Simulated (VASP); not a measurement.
A run of VASP 6.6.1 is set up as follows.

INCAR

```
ALGO     = Fast           # electronic algorithm
EDIFF    = 1E-6           # SCF threshold, eV
ENCUT    = 520            # plane-wave cutoff, eV
GGA      = PE             # functional
ISIF     = 2              # what is computed and relaxed
ISMEAR   = 0              # smearing method
ISYM     = 0            
LASPH    = T              # aspherical terms in the spheres
LCHARG   = F              # write CHGCAR
LREAL    = Auto         
LWAVE    = F              # write WAVECAR
NBANDS   = 91             # bands
NELM     = 100            # most SCF steps
PREC     = Accurate       # precision mode
SIGMA    = 0.1            # smearing width, eV
```

KPOINTS

```
k-points
0
Gamma
  3 3 3
```

File POSCAR:

```
TiAl
1.0
   -4.3219653074      5.0321943261     -1.6279630667
   -4.2542251710     -1.5808813029      4.9689874935
    1.5143952980      5.2173906642      5.2226031955
Al Ti
10 10
Direct
    0.6051538077      0.1085749950      0.1523485846
    0.1117089021      0.6124766199      0.1434721113
    0.6857339722      0.6930785295      0.1539351022
    0.3021071874      0.8207152115      0.3508801844
    0.3884766390      0.3833165669      0.3531627835
    0.5194163020      0.0071894958      0.5490136706
    0.0144680925      0.5031726198      0.5456111867
    0.5890749402      0.5904871425      0.5559910374
    0.7073484537      0.2102030249      0.7483870639
    0.7920235717      0.7840283913      0.7528692311
    0.9745843014      0.9879269600      0.9572027443
    0.4893898491      0.4837213502      0.9598522623
    0.1809055104      0.1972271900      0.1495845987
    0.8075881863      0.3191746603      0.3385541442
    0.0743587022      0.0912447403      0.5626895111
    0.9007309998      0.8854900267      0.3519186187
    0.2120771247      0.7137850228      0.7427714987
    0.2987248636      0.2867389194      0.7417734738
    0.9206009503      0.4136922067      0.9429325025
    0.4031893908      0.9132875786      0.9565821296
```

Potentials or basis: VASP PAW PBE potentials, release 64 (Al, Ti_sv).

The run is started by

```console
$ cat potpaw_PBE.64/Al/POTCAR potpaw_PBE.64/Ti_sv/POTCAR > POTCAR
$ mpirun -np 1 vasp_std > vasp.out
```

Problem. Estimate the largest force.

Solution. 0.030 eV/Å.

Problem. Estimate the pressure.

Solution. -0.1 GPa.

Forces in eV/Å, atoms in the order of the input:
```
Al   0.003 -0.001 -0.002
Al   0.001  0.001 -0.006
Al   0.000  0.010  0.004
Al  -0.009  0.004 -0.001
Al  -0.001  0.002 -0.005
Al  -0.003  0.012 -0.009
Al   0.002  0.000  0.009
Al  -0.012 -0.011 -0.009
Al   0.002 -0.003  0.010
Al   0.003  0.004 -0.010
Ti  -0.014 -0.002 -0.008
Ti  -0.002 -0.001 -0.019
Ti   0.021 -0.011 -0.010
Ti  -0.005 -0.003  0.015
Ti   0.005 -0.010 -0.007
Ti   0.008  0.001  0.007
Ti  -0.021 -0.004  0.021
Ti   0.019  0.014  0.007
Ti  -0.009  0.002  0.006
Ti   0.014 -0.004  0.007
```

The PBE single point behind this (20 atoms in its input) needed 28 min of wall time on one MPI rank of Intel Xeon 6975P-C (Granite Rapids). The host was shared with other jobs.
